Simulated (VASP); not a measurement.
# AgBr3 (P-3m1) in VASP: single point with r2SCAN

Aim: the single point of AgBr3 with r2SCAN.

Everything below comes from runs of VASP 6.6.1. Logs are shortened: lines on timing, memory, paths and dates and some standing lists are left out, and cuts for length are marked.

## 1. The cell of the first run

Symmetry: P-3m1, No. 164, trigonal system. The conventional cell has a = 3.723 Å, b = 3.723 Å, c = 9.118 Å, α = 90.00°, β = 90.00°, γ = 120.00°. Br (site symmetry -3m) has 12 Br at 3.72 Å and 2 Ag at 4.56 Å within 4.9 Å. Within 3.5 Å of Br (site symmetry 3m) lie 3 Ag at 2.63 Å. Within 3.5 Å of Ag (site symmetry -3m) lie 6 Br at 2.63 Å.

## 2. Single point, r2SCAN

File POSCAR:

```
AgBr3
1.0
    3.7233160000      0.0000000000      0.0000000000
   -1.8616580000      3.2244880000      0.0000000000
    0.0000000000      0.0000000000      9.1181070000
Br Ag
3 1
Direct
    0.0000000000      0.0000000000      0.0000000000
    0.3333300000      0.6666700000      0.3333300000
    0.6666700000      0.3333300000      0.6666700000
    0.0000000000      0.0000000000      0.5000000000
```

File INCAR.step1:

```
SYSTEM = AgBr3
ALGO = Normal
EDIFF = 1E-5
ENCUT = 550
GGA = PE
GGA_COMPAT = .False.
ISMEAR = -1
ISYM = -1
LASPH = .True.
LCHARG = .False.
LREAL = .False.
LWAVE = .True.
NBANDS = 24
NELM = 120
PREC = Accurate
SIGMA = 0.1
```

File INCAR.step2:

```
SYSTEM = AgBr3
ALGO = Normal
EDIFF = 1E-6
ENCUT = 550
GGA_COMPAT = .False.
ISIF = 2
ISMEAR = -1
ISTART = 1
ISYM = -1
LASPH = .True.
LCHARG = .True.
LELF = .True.
LMIXTAU = .True.
LREAL = .False.
LVHAR = .True.
LWAVE = .False.
METAGGA = R2SCAN
NBANDS = 24
NELM = 120
PREC = Accurate
SIGMA = 0.1
```

File KPOINTS:

```
explicit points
36
Reciprocal
  0.08333333   0.08333333   0.25000000 2
  0.08333333   0.08333333   0.75000000 2
  0.08333333   0.25000000   0.25000000 2
  0.08333333   0.25000000   0.75000000 2
  0.08333333   0.41666667   0.25000000 2
  0.08333333   0.41666667   0.75000000 2
  0.08333333   0.58333333   0.25000000 2
  0.08333333   0.58333333   0.75000000 2
  0.08333333   0.75000000   0.25000000 2
  0.08333333   0.75000000   0.75000000 2
  0.08333333   0.91666667   0.25000000 2
  0.08333333   0.91666667   0.75000000 2
  0.25000000   0.08333333   0.25000000 2
  0.25000000   0.08333333   0.75000000 2
  0.25000000   0.25000000   0.25000000 2
  0.25000000   0.25000000   0.75000000 2
  0.25000000   0.41666667   0.25000000 2
  0.25000000   0.41666667   0.75000000 2
  0.25000000   0.58333333   0.25000000 2
  0.25000000   0.58333333   0.75000000 2
  0.25000000   0.75000000   0.25000000 2
  0.25000000   0.75000000   0.75000000 2
  0.25000000   0.91666667   0.25000000 2
  0.25000000   0.91666667   0.75000000 2
  0.41666667   0.08333333   0.25000000 2
  0.41666667   0.08333333   0.75000000 2
  0.41666667   0.25000000   0.25000000 2
  0.41666667   0.25000000   0.75000000 2
  0.41666667   0.41666667   0.25000000 2
  0.41666667   0.41666667   0.75000000 2
  0.41666667   0.58333333   0.25000000 2
  0.41666667   0.58333333   0.75000000 2
  0.41666667   0.75000000   0.25000000 2
  0.41666667   0.75000000   0.75000000 2
  0.41666667   0.91666667   0.25000000 2
  0.41666667   0.91666667   0.75000000 2
```

Potentials or basis: VASP PAW PBE potentials, release 64 (Br, Ag).

On the command line:

```console
$ cat potpaw_PBE.64/Br/POTCAR potpaw_PBE.64/Ag/POTCAR > POTCAR
$ cp INCAR.step1 INCAR
$ mpirun -np 1 vasp_std > vasp.out
$ cp INCAR.step2 INCAR
$ mpirun -np 1 vasp_std > vasp.out
```

OUTCAR:

```text
SYSTEM = AgBr3
   EDIFF = 1E-6
   ENCUT = 550
   ISIF = 2
   ISMEAR = -1
   ISTART = 1
   ISYM = -1
   LASPH = .True.
   LREAL = .False.
   METAGGA = R2SCAN
   NELM = 120
   PREC = Accurate

 ion  position               nearest neighbor table
   1  0.000  0.000  0.000-
   2  0.333  0.667  0.333-   4 2.63   4 2.63   4 2.63
   3  0.667  0.333  0.667-   4 2.63   4 2.63   4 2.63
   4  0.000  0.000  0.500-   2 2.63   3 2.63   3 2.63   2 2.63   3 2.63   2 2.63

IMPORTANT INFORMATION: All symmetrisations will be switched off!
NOSYMM: (Re-)initialisation of all symmetry stuff for point group C_1.

----------------------------------------------------------------------------------------

                                     Primitive cell

  volume of cell :     109.4701

  direct lattice vectors                    reciprocal lattice vectors
     3.723316000  0.000000000  0.000000000     0.268577795  0.155063378  0.000000000
    -1.861658000  3.224488000  0.000000000     0.000000000  0.310126755  0.000000000
     0.000000000  0.000000000  9.118107000     0.000000000  0.000000000  0.109671887

  length of vectors
     3.723316000  3.723317522  9.118107000     0.310126882  0.310126755  0.109671887

  position of ions in fractional coordinates (direct lattice)
     0.000000000  0.000000000  0.000000000
     0.333330000  0.666670000  0.333330000
     0.666670000  0.333330000  0.666670000
     0.000000000  0.000000000  0.500000000

  ion indices of the primitive-cell ions
   primitive index   ion index
                 1           1
                 2           2
                 3           3
                 4           4

----------------------------------------------------------------------------------------

 KPOINTS: explicit points

Read explicit list of k-points.

 Found     36 k-points:

 Following reciprocal coordinates:
            Coordinates               Weight
  0.083333  0.083333  0.250000      0.027778
  0.083333  0.083333  0.750000      0.027778
  0.083333  0.250000  0.250000      0.027778
  0.083333  0.250000  0.750000      0.027778
  0.083333  0.416667  0.250000      0.027778
  0.083333  0.416667  0.750000      0.027778
[... 16 lines left out ...]
  0.250000  0.916667  0.250000      0.027778
  0.250000  0.916667  0.750000      0.027778
 [... further k-points ...]
   k-points           NKPTS =     36   k-points in BZ     NKDIM =     36   number of bands    NBANDS=     24
   number of dos      NEDOS =    301   number of ions     NIONS =      4
   total plane-waves  NPLWV =  54880
   dimension x,y,z NGX =    28 NGY =   28 NGZ =   70
   dimension x,y,z NGXF=    56 NGYF=   56 NGZF=  140
   ions per type =               3   1
   NGX,Y,Z   is equivalent  to a cutoff of  12.50, 12.50, 12.76 a.u.
   NGXF,Y,Z  is equivalent  to a cutoff of  25.00, 25.00, 25.53 a.u.
 SYSTEM =  AgBr3
   PREC   = accura    normal or accurate (medium, high low for compatibility)
   ISTART =      1    job   : 0-new  1-cont  2-samecut
   ICHARG =      0    charge: 1-file 2-atom 10-const
   ISPIN  =      1    spin polarized calculation?
   LNONCOLLINEAR =      F non collinear calculations
   LSORBIT =      F    spin-orbit coupling
   LASPH  =      T    aspherical Exc in radial PAW
   ENCUT  =  550.0 eV  40.42 Ry    6.36 a.u.   7.12  7.12 17.44*2*pi/ulx,y,z
   NELM   =    120;   NELMIN=  2; NELMDL=  0     # of ELM steps
   EDIFF  = 0.1E-05   stopping-criterion for ELM
   LREAL  =      F    real-space projection
   EDIFFG = 0.1E-04   stopping-criterion for IOM
   NSW    =      0    number of steps for IOM
   IBRION =     -1    ionic relax: 0-MD 1-quasi-New 2-CG
   NFREE  =      0    steps in history (QN), initial steepest desc. (CG)
   ISIF   =      2    stress and relaxation
   ISYM   =     -1    0-nonsym 1-usesym 2-fastsym
   POTIM  = 0.5000    time-step for ionic-motion
   TEBEG  =    0.0;   TEEND  =   0.0 temperature during run
   PSTRESS=    0.0 pullay stress
   NELECT =      32.0000    total number of electrons
   NUPDOWN=      -1.0000    fix difference up-down
   EMIN   =  10.00;   EMAX   =-10.00  energy-range for DOS
   EFERMI =   0.00;   METHOD = LEGACY
   ISMEAR =    -1;   SIGMA  =   0.10  broadening in eV -4-tet -1-fermi 0-gaus
   EFERMI_NEDOS =   21; number of points for ismear=-14 and -15
   IALGO  =     38    algorithm
   IMIX   =      4    mixing-type and parameters
     AMIX     =   0.40;   BMIX     =  1.00
     AMIX_MAG =   1.60;   BMIX_MAG =  1.00
  volume/ion in A,a.u.               =      27.37       184.69
  Fermi-wavevector in a.u.,A,eV,Ry     =   1.086492  2.053171 16.061188  1.180464
  Thomas-Fermi vector in A             =   2.222630
   LORBIT       =      0    0 simple, 1 ext, 2 COOP (PROOUT), +10 PAW based schemes
   METAGGA = R2SCAN    functional components
   LHFCALC =     F    Hartree Fock is set to
   AEXX    =    0.0000 exact exchange contribution
   IVDW    =     0    specifies the selected vdW correction
   LEPSILON=     F    determine dielectric tensor
   LRPA    =     F    only Hartree local field effects (RPA)
 non-spin polarized calculation
  energy-cutoff  :      550.00
  volume of cell :      109.47
 maximum number of plane-waves:      3224
   NGX = 15   NGY = 15   NGZ = 35

 number of electron      32.0000003 magnetization

 Free energy of the ion-electron system (eV)
  ---------------------------------------------------
  ext. energy  EPLUGINS =         0.00000000
  ---------------------------------------------------
  free energy    TOTEN  =       -60.96470033 eV

  energy without entropy =      -60.73218290  energy(sigma->0) =      -60.84844162

 E-fermi :   1.1542     XC(G=0):  -9.4350

 val. band max:        1.1513974789   @ k =   0.0833   0.9167   0.2500
 cond. band min:       1.1571071839   @ k =   0.4167   0.4167   0.2500
 fundamental gap:      0.0057097050
 Fermi energy:         1.1542356489

 k-point     1 :       0.0833    0.0833    0.2500
  band No.  band energies     occupation
      1     -14.4829      2.00000
      2     -13.9872      2.00000
      3     -12.6349      2.00000
      4      -3.9594      2.00000
      5      -3.8782      2.00000
      6      -3.7342      2.00000
[... 16 lines left out ...]
     23      11.6037      0.00000
     24      11.9387      0.00000

 k-point     2 :       0.0833    0.0833    0.7500
  band No.  band energies     occupation
      1     -14.4829      2.00000
      2     -13.9872      2.00000
      3     -12.6349      2.00000
      4      -3.9594      2.00000
      5      -3.8782      2.00000
      6      -3.7342      2.00000
[... 16 lines left out ...]
     23      11.6037      0.00000
     24      11.9387      0.00000

 k-point     3 :       0.0833    0.2500    0.2500
  band No.  band energies     occupation
      1     -14.1688      2.00000
      2     -13.8829      2.00000
      3     -12.4505      2.00000
      4      -3.9516      2.00000
      5      -3.7463      2.00000
      6      -3.5175      2.00000
[... 16 lines left out ...]
     23      11.6600      0.00000
     24      12.0951      0.00000

 k-point     4 :       0.0833    0.2500    0.7500
  band No.  band energies     occupation
      1     -14.1687      2.00000
      2     -13.8831      2.00000
      3     -12.4504      2.00000
      4      -3.9397      2.00000
      5      -3.7443      2.00000
      6      -3.5362      2.00000
[... 16 lines left out ...]
     23      11.0031      0.00000
     24      11.8554      0.00000

 k-point     5 :       0.0833    0.4167    0.2500
  band No.  band energies     occupation
      1     -13.8861      2.00000
      2     -13.8324      2.00000
      3     -12.3067      2.00000
      4      -4.3117      2.00000
      5      -3.7379      2.00000
      6      -3.5517      2.00000
[... 16 lines left out ...]
     23      11.5005      0.00000
     24      11.6152      0.00000

 k-point     6 :       0.0833    0.4167    0.7500
  band No.  band energies     occupation
      1     -13.8853      2.00000
      2     -13.8332      2.00000
      3     -12.3066      2.00000
      4      -4.3164      2.00000
      5      -3.7382      2.00000
      6      -3.5272      2.00000
[... 16 lines left out ...]
     23      11.3300      0.00000
     24      11.3603      0.00000
[... 379 lines left out ...]
 k-point    21 :       0.2500    0.7500    0.2500
  band No.  band energies     occupation
      1     -14.2802      2.00000
      2     -13.9180      2.00000
      3     -12.5145      2.00000
      4      -3.9862      2.00000
      5      -3.6709      2.00000
      6      -3.5886      2.00000
[... 16 lines left out ...]
     23      11.4917      0.00000
     24      11.9977      0.00000

 k-point    22 :       0.2500    0.7500    0.7500
  band No.  band energies     occupation
      1     -14.2801      2.00000
      2     -13.9181      2.00000
      3     -12.5144      2.00000
      4      -3.9622      2.00000
      5      -3.6713      2.00000
      6      -3.6261      2.00000
[... 16 lines left out ...]
     23      11.5131      0.00000
     24      11.9090      0.00000

 k-point    23 :       0.2500    0.9167    0.2500
  band No.  band energies     occupation
      1     -14.3425      2.00000
      2     -13.9383      2.00000
      3     -12.5509      2.00000
      4      -3.9322      2.00000
      5      -3.7484      2.00000
      6      -3.6834      2.00000
[... 16 lines left out ...]
     23      11.3893      0.00000
     24      11.7380      0.00000

 k-point    24 :       0.2500    0.9167    0.7500
  band No.  band energies     occupation
      1     -14.3425      2.00000
      2     -13.9382      2.00000
      3     -12.5509      2.00000
      4      -3.9521      2.00000
      5      -3.7309      2.00000
      6      -3.6751      2.00000
[... 16 lines left out ...]
     23      11.6047      0.00000
     24      11.7581      0.00000

 [... further k-points ...]

------------------------ aborting loop because EDIFF is reached ----------------------------------------

  FORCE on cell =-STRESS in cart. coord.  units (eV):
  Direction    XX          YY          ZZ          XY          YZ          ZX
  --------------------------------------------------------------------------------------
  -------------------------------------------------------------------------------------
  Total        2.4325652      2.3526776      2.0221882     -0.0691849      0.0123697     -0.0214298
  in kB       35.6024372     34.4332217     29.5962584     -1.0125729      0.1810403     -0.3136418
  external PRESSURE =      33.2106391 kB  Pullay stress =       0.0000000 kB

 VOLUME and BASIS-vectors are now :
 -----------------------------------------------------------------------------
  energy-cutoff  :      550.00
  volume of cell :      109.47
      direct lattice vectors                 reciprocal lattice vectors
     3.723316000  0.000000000  0.000000000     0.268577795  0.155063378  0.000000000
    -1.861658000  3.224488000  0.000000000     0.000000000  0.310126755  0.000000000
     0.000000000  0.000000000  9.118107000     0.000000000  0.000000000  0.109671887

 POSITION                                       TOTAL-FORCE (eV/Angst)
 -----------------------------------------------------------------------------------
      0.00000      0.00000      0.00000        -0.000000      0.000000     -0.000000
     -0.00002      2.14967      3.03934         0.002847     -0.001643     -0.938118
      1.86168      1.07482      6.07877        -0.002847      0.001643      0.938118
      0.00000      0.00000      4.55905        -0.000000     -0.000000     -0.000000
 -----------------------------------------------------------------------------------
    total drift:                               -0.000000     -0.000000      0.000000

  FREE ENERGIE OF THE ION-ELECTRON SYSTEM (eV)
  ---------------------------------------------------
  free  energy   TOTEN  =       -60.9647003283 eV

  energy  without entropy=      -60.7321829024  energy(sigma->0) =      -60.84844162
```

It took 6 min on 1 thread of Intel Xeon Platinum 8259CL at 2.50GHz (Skylake/Cascade Lake), shared host; peak memory 0.29 GiB.

Results:

```
Free energy            : -60.9647 eV
Pressure               : 3.3 GPa
Largest force          : 0.938 eV/Å
Band gap on the k mesh : zero (bands 16 and 17 overlap by 0.36 eV)
```

Forces on the atoms (eV/Å):
```
Br   0.000  0.000  0.000
Br   0.003 -0.002 -0.938
Br  -0.003  0.002  0.938
Ag   0.000  0.000  0.000
```

Caveat: the cell stands under pressure; the PAW data sets were made with another functional, which shifts forces and pressure a little.
